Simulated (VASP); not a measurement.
# TiC (Fm-3m) in VASP: settings compared

Aim: see how the results for TiC move with the level of theory and the settings. Levels: r2SCAN+D4, PBEsol, PBE+D4, PBE+D3(BJ). Tasks: single point, relaxation of cell and atoms.

Everything below comes from runs of VASP 6.6.1. Logs are shortened: lines on timing, memory, paths and dates and some standing lists are left out, and cuts for length are marked.

## 1. The cell of the first run

Symmetry: Fm-3m, No. 225, cubic system. Conventional cell: a = 4.319 Å, b = 4.319 Å, c = 4.319 Å, α = 90.00°, β = 90.00°, γ = 90.00°. Within 2.9 Å of Ti (site symmetry m-3m) lie 6 C at 2.16 Å. Within 2.9 Å of C (site symmetry m-3m) lie 6 Ti at 2.16 Å.

## 2. Single point, r2SCAN+D4

Input file POSCAR:

```
TiC
1.0
    0.0000000000      2.1593000000      2.1593000000
    2.1593000000      0.0000000000      2.1593000000
    2.1593000000      2.1593000000      0.0000000000
Ti C
1 1
Direct
    0.0000000000      0.0000000000      0.0000000000
    0.5000000000      0.5000000000      0.5000000000
```

Input file INCAR.step1:

```
  PREC = Accurate
  ENCUT = 660
  ISMEAR = -1
  SIGMA = 0.15
  LREAL = F
  LASPH = T
  NELM = 120
  NBANDS = 15
  GGA = PE
  ALGO = Normal
  EDIFF = 1E-5
  LWAVE = T
  LCHARG = F
  GGA_COMPAT = F
```

Input file INCAR.step2:

```
  PREC = Accurate
  ENCUT = 660
  EDIFF = 1E-6
  ISMEAR = -1
  SIGMA = 0.15
  LREAL = F
  LASPH = T
  NELM = 120
  ALGO = Normal
  ISIF = 2
  LWAVE = F
  LCHARG = F
  METAGGA = R2SCAN
  LMIXTAU = T
  IVDW = 13
  VDW_S6 = 1.0
  VDW_S8 = 0.6018749
  VDW_A1 = 0.51559235
  VDW_A2 = 5.77342911
  NBANDS = 15
  ISTART = 1
  GGA_COMPAT = F
```

Input file KPOINTS:

```
Automatic mesh
0
Gamma
  12 12 12
```

Potentials or basis: VASP PAW PBE potentials, release 64 (Ti_sv, C).

The run is started by

```sh
> cat potpaw_PBE.64/Ti_sv/POTCAR potpaw_PBE.64/C/POTCAR > POTCAR
> cp INCAR.step1 INCAR
> mpirun -np 1 vasp_std > vasp.out
> cp INCAR.step2 INCAR
> mpirun -np 1 vasp_std > vasp.out
```

OUTCAR:

```text
PREC = Accurate
   ENCUT = 660
   EDIFF = 1E-6
   ISMEAR = -1
   LREAL = F
   LASPH = T
   NELM = 120
   ISIF = 2
   METAGGA = R2SCAN
   IVDW = 13
   ISTART = 1

 ion  position               nearest neighbor table
   1  0.000  0.000  0.000-   2 2.16   2 2.16   2 2.16   2 2.16   2 2.16   2 2.16
   2  0.500  0.500  0.500-   1 2.16   1 2.16   1 2.16   1 2.16   1 2.16   1 2.16

  LATTYP: Found a face centered cubic cell.
 ALAT       =     4.3186000000

  Lattice vectors:

 A1 = (   0.0000000000,   2.1593000000,   2.1593000000)
 A2 = (   2.1593000000,   0.0000000000,   2.1593000000)
 A3 = (   2.1593000000,   2.1593000000,   0.0000000000)

Analysis of symmetry for initial positions (statically):
=====================================================================
 Subroutine PRICEL returns:
 Original cell was already a primitive cell.

 Routine SETGRP: Setting up the symmetry group for a
 face centered cubic supercell.

 Subroutine GETGRP returns: Found 48 space group operations
 (whereof 48 operations were pure point group operations)
 out of a pool of 48 trial point group operations.

The static configuration has the point symmetry O_h .

Analysis of symmetry for dynamics (positions and initial velocities):
=====================================================================
 Subroutine PRICEL returns:
 Original cell was already a primitive cell.

 Routine SETGRP: Setting up the symmetry group for a
 face centered cubic supercell.

 Subroutine GETGRP returns: Found 48 space group operations
 (whereof 48 operations were pure point group operations)
 out of a pool of 48 trial point group operations.

The dynamic configuration has the point symmetry O_h .

 Subroutine INISYM returns: Found 48 space group operations
 (whereof 48 operations are pure point group operations),
 and found     1 'primitive' translations

----------------------------------------------------------------------------------------

                                     Primitive cell

  volume of cell :      20.1358

  direct lattice vectors                    reciprocal lattice vectors
     0.000000000  2.159300000  2.159300000    -0.231556523  0.231556523  0.231556523
     2.159300000  0.000000000  2.159300000     0.231556523 -0.231556523  0.231556523
     2.159300000  2.159300000  0.000000000     0.231556523  0.231556523 -0.231556523

  length of vectors
     3.053711345  3.053711345  3.053711345     0.401067663  0.401067663  0.401067663

  position of ions in fractional coordinates (direct lattice)
     0.000000000  0.000000000  0.000000000
     0.500000000  0.500000000  0.500000000

  ion indices of the primitive-cell ions
   primitive index   ion index
                 1           1
                 2           2

----------------------------------------------------------------------------------------

 KPOINTS: Automatic mesh

Automatic generation of k-mesh.
 Grid dimensions read from file:
 generate k-points for:   12   12   12

 Generating k-lattice:

  Cartesian coordinates                     Fractional coordinates (reciprocal lattice)
    -0.019296377  0.019296377  0.019296377     0.083333333  0.000000000  0.000000000
     0.019296377 -0.019296377  0.019296377     0.000000000  0.083333333  0.000000000
     0.019296377  0.019296377 -0.019296377     0.000000000  0.000000000  0.083333333

  Length of vectors
     0.033422305  0.033422305  0.033422305

  Shift w.r.t. Gamma in fractional coordinates (k-lattice)
     0.000000000  0.000000000  0.000000000

 Subroutine IBZKPT returns following result:
 ===========================================

 Found     72 irreducible k-points:

 Following reciprocal coordinates:
            Coordinates               Weight
  0.000000  0.000000  0.000000      1.000000
  0.083333  0.000000  0.000000      8.000000
  0.166667  0.000000  0.000000      8.000000
  0.250000  0.000000  0.000000      8.000000
  0.333333  0.000000  0.000000      8.000000
  0.416667  0.000000  0.000000      8.000000
[... 16 lines left out ...]
  0.500000  0.166667  0.000000     24.000000
 -0.416667  0.166667  0.000000     24.000000
 [... further k-points ...]
   k-points           NKPTS =     72   k-points in BZ     NKDIM =     72   number of bands    NBANDS=     15
   number of dos      NEDOS =    301   number of ions     NIONS =      2
   total plane-waves  NPLWV =  21952
   dimension x,y,z NGX =    28 NGY =   28 NGZ =   28
   dimension x,y,z NGXF=    56 NGYF=   56 NGZF=   56
   ions per type =               1   1
   NGX,Y,Z   is equivalent  to a cutoff of  15.24, 15.24, 15.24 a.u.
   NGXF,Y,Z  is equivalent  to a cutoff of  30.49, 30.49, 30.49 a.u.
 SYSTEM =  unknown system
   PREC   = accura    normal or accurate (medium, high low for compatibility)
   ISTART =      1    job   : 0-new  1-cont  2-samecut
   ICHARG =      0    charge: 1-file 2-atom 10-const
   ISPIN  =      1    spin polarized calculation?
   LNONCOLLINEAR =      F non collinear calculations
   LSORBIT =      F    spin-orbit coupling
   LASPH  =      T    aspherical Exc in radial PAW
   ENCUT  =  660.0 eV  48.51 Ry    6.96 a.u.   6.40  6.40  6.40*2*pi/ulx,y,z
   NELM   =    120;   NELMIN=  2; NELMDL=  0     # of ELM steps
   EDIFF  = 0.1E-05   stopping-criterion for ELM
   LREAL  =      F    real-space projection
   EDIFFG = 0.1E-04   stopping-criterion for IOM
   NSW    =      0    number of steps for IOM
   IBRION =     -1    ionic relax: 0-MD 1-quasi-New 2-CG
   NFREE  =      0    steps in history (QN), initial steepest desc. (CG)
   ISIF   =      2    stress and relaxation
   ISYM   =      2    0-nonsym 1-usesym 2-fastsym
   POTIM  = 0.5000    time-step for ionic-motion
   TEBEG  =    0.0;   TEEND  =   0.0 temperature during run
   PSTRESS=    0.0 pullay stress
   NELECT =      16.0000    total number of electrons
   NUPDOWN=      -1.0000    fix difference up-down
   EMIN   =  10.00;   EMAX   =-10.00  energy-range for DOS
   EFERMI =   0.00;   METHOD = LEGACY
   ISMEAR =    -1;   SIGMA  =   0.15  broadening in eV -4-tet -1-fermi 0-gaus
   EFERMI_NEDOS =   21; number of points for ismear=-14 and -15
   IALGO  =     38    algorithm
   IMIX   =      4    mixing-type and parameters
     AMIX     =   0.40;   BMIX     =  1.00
     AMIX_MAG =   1.60;   BMIX_MAG =  1.00
  volume/ion in A,a.u.               =      10.07        67.94
  Fermi-wavevector in a.u.,A,eV,Ry     =   1.516323  2.865436 31.283015  2.299237
  Thomas-Fermi vector in A             =   2.625728
   LORBIT       =      0    0 simple, 1 ext, 2 COOP (PROOUT), +10 PAW based schemes
   METAGGA = R2SCAN    functional components
   LHFCALC =     F    Hartree Fock is set to
   AEXX    =    0.0000 exact exchange contribution
   IVDW    =    13    specifies the selected vdW correction
   LEPSILON=     F    determine dielectric tensor
   LRPA    =     F    only Hartree local field effects (RPA)
 non-spin polarized calculation
  energy-cutoff  :      660.00
  volume of cell :       20.14
 maximum number of plane-waves:       794
 NGX is ok and might be reduce to    28

 number of electron      16.0000001 magnetization

 Free energy of the ion-electron system (eV)
  ---------------------------------------------------
  ext. energy  EPLUGINS =         0.00000000
  ---------------------------------------------------
  free energy    TOTEN  =       -24.88134155 eV

  energy without entropy =      -24.86089499  energy(sigma->0) =      -24.87111827

 E-fermi :   9.5947     XC(G=0): -13.6403

 val. band max:        9.4528687595   @ k =   0.5000   0.5000   0.0000
 cond. band min:       9.6244993441   @ k =   0.0833   0.0000   0.0000
 fundamental gap:      0.1716305846
 Fermi energy:         9.5946921408

 k-point     1 :       0.0000    0.0000    0.0000
  band No.  band energies     occupation
      1     -49.3544      2.00000
      2     -24.3289      2.00000
      3     -24.3289      2.00000
      4     -24.3289      2.00000
      5      -3.6549      2.00000
      6      10.4631      0.00610
      7      10.4631      0.00610
      8      10.4631      0.00610
      9      11.2686      0.00003
     10      11.2686      0.00003
     11      11.2686      0.00003
     12      11.3333      0.00002
     13      11.3333      0.00002
     14      20.9255      0.00000
     15      24.4613      0.00000

 k-point     2 :       0.0833    0.0000    0.0000
  band No.  band energies     occupation
      1     -49.3492      2.00000
      2     -24.3659      2.00000
      3     -24.3322      2.00000
      4     -24.3322      2.00000
      5      -3.4928      2.00000
      6       9.6245      0.90097
      7       9.8241      0.35611
      8       9.8241      0.35609
      9      10.7300      0.00103
     10      10.7301      0.00103
     11      11.7342      0.00000
     12      12.7526      0.00000
     13      12.7526      0.00000
     14      21.2190      0.00000
     15      24.4880      0.00000

 k-point     3 :       0.1667    0.0000    0.0000
  band No.  band energies     occupation
      1     -49.3349      2.00000
      2     -24.4658      2.00000
      3     -24.3411      2.00000
      4     -24.3411      2.00000
      5      -3.0240      2.00000
      6       8.2216      1.99979
      7       8.6702      1.99580
      8       8.6702      1.99580
      9      11.0509      0.00012
     10      11.0509      0.00012
     11      12.2148      0.00000
     12      14.2714      0.00000
     13      14.2714      0.00000
     14      21.7524      0.00000
     15      24.4307      0.00000

 k-point     4 :       0.2500    0.0000    0.0000
  band No.  band energies     occupation
      1     -49.3154      2.00000
      2     -24.5999      2.00000
      3     -24.3533      2.00000
      4     -24.3533      2.00000
      5      -2.3018      2.00000
      6       6.6949      2.00000
      7       7.7149      1.99999
      8       7.7149      1.99999
      9      11.5590      0.00000
     10      11.5590      0.00000
     11      12.6529      0.00000
     12      15.7260      0.00000
     13      15.7260      0.00000
     14      21.4281      0.00000
     15      24.8797      0.00000
[... 307 lines left out ...]
 k-point    22 :       0.4167    0.1667    0.0000
  band No.  band energies     occupation
      1     -49.2797      2.00000
      2     -24.7428      2.00000
      3     -24.4295      2.00000
      4     -24.4140      2.00000
      5      -1.0678      2.00000
      6       4.9083      2.00000
      7       6.7298      2.00000
      8       7.4184      2.00000
      9      11.3062      0.00002
     10      12.7843      0.00000
     11      13.6971      0.00000
     12      15.7118      0.00000
     13      17.1590      0.00000
     14      21.4735      0.00000
     15      25.4215      0.00000

 k-point    23 :       0.5000    0.1667    0.0000
  band No.  band energies     occupation
      1     -49.2695      2.00000
      2     -24.7998      2.00000
      3     -24.4549      2.00000
      4     -24.4100      2.00000
      5      -0.4945      2.00000
      6       4.2843      2.00000
      7       6.4025      2.00000
      8       6.9301      2.00000
      9      12.0010      0.00000
     10      12.8973      0.00000
     11      13.8003      0.00000
     12      16.7340      0.00000
     13      17.0500      0.00000
     14      20.6425      0.00000
     15      24.9232      0.00000

 k-point    24 :      -0.4167    0.1667    0.0000
  band No.  band energies     occupation
      1     -49.2683      2.00000
      2     -24.8053      2.00000
      3     -24.4731      2.00000
      4     -24.3968      2.00000
      5      -0.3417      2.00000
      6       4.1056      2.00000
      7       6.4240      2.00000
      8       6.6785      2.00000
      9      12.5616      0.00000
     10      12.6585      0.00000
     11      13.7599      0.00000
     12      16.5569      0.00000
     13      17.5939      0.00000
     14      20.2759      0.00000
     15      24.6686      0.00000

 [... further k-points ...]

------------------------ aborting loop because EDIFF is reached ----------------------------------------

  DFT-D4 for vdW energy calculation

  Edisp (eV):   -0.20760

  FORCE on cell =-STRESS in cart. coord.  units (eV):
  Direction    XX          YY          ZZ          XY          YZ          ZX
  --------------------------------------------------------------------------------------
  -------------------------------------------------------------------------------------
  Total       0.09177     0.09177     0.09177    -0.00000     0.00000     0.00000
  in kB       7.30164     7.30164     7.30164    -0.00000     0.00000     0.00000
  external pressure =        7.30 kB  Pullay stress =        0.00 kB

 VOLUME and BASIS-vectors are now :
 -----------------------------------------------------------------------------
  energy-cutoff  :      660.00
  volume of cell :       20.14
      direct lattice vectors                 reciprocal lattice vectors
     0.000000000  2.159300000  2.159300000    -0.231556523  0.231556523  0.231556523
     2.159300000  0.000000000  2.159300000     0.231556523 -0.231556523  0.231556523
     2.159300000  2.159300000  0.000000000     0.231556523  0.231556523 -0.231556523

 POSITION                                       TOTAL-FORCE (eV/Angst)
 -----------------------------------------------------------------------------------
      0.00000      0.00000      0.00000        -0.000000     -0.000000      0.000000
      2.15930      2.15930      2.15930         0.000000      0.000000     -0.000000
 -----------------------------------------------------------------------------------
    total drift:                               -0.000000      0.000000      0.000000

  FREE ENERGIE OF THE ION-ELECTRON SYSTEM (eV)
  ---------------------------------------------------
  free  energy   TOTEN  =       -25.0889462556 eV

  energy  without entropy=      -25.0684997001  energy(sigma->0) =      -25.07872298
```

Run time: 3.5 min. Hardware: 1 thread of Intel Xeon 8481C, shared host; peak memory 0.19 GiB.

Results:

```yaml
Free_energy: -25.0889 eV
Pressure: 0.7 GPa
Band_gap_on_the_k_mesh: zero (bands 8 and 9 overlap by 1.32 eV)
Dispersion_energy_per_atom: -0.104 eV
```

Caveat: the PAW data sets were made with another functional, which shifts forces and pressure a little.

(Part 1 of 3 ends here.)

The gap in the log of VASP goes by the Fermi energy; the results here count the filled bands.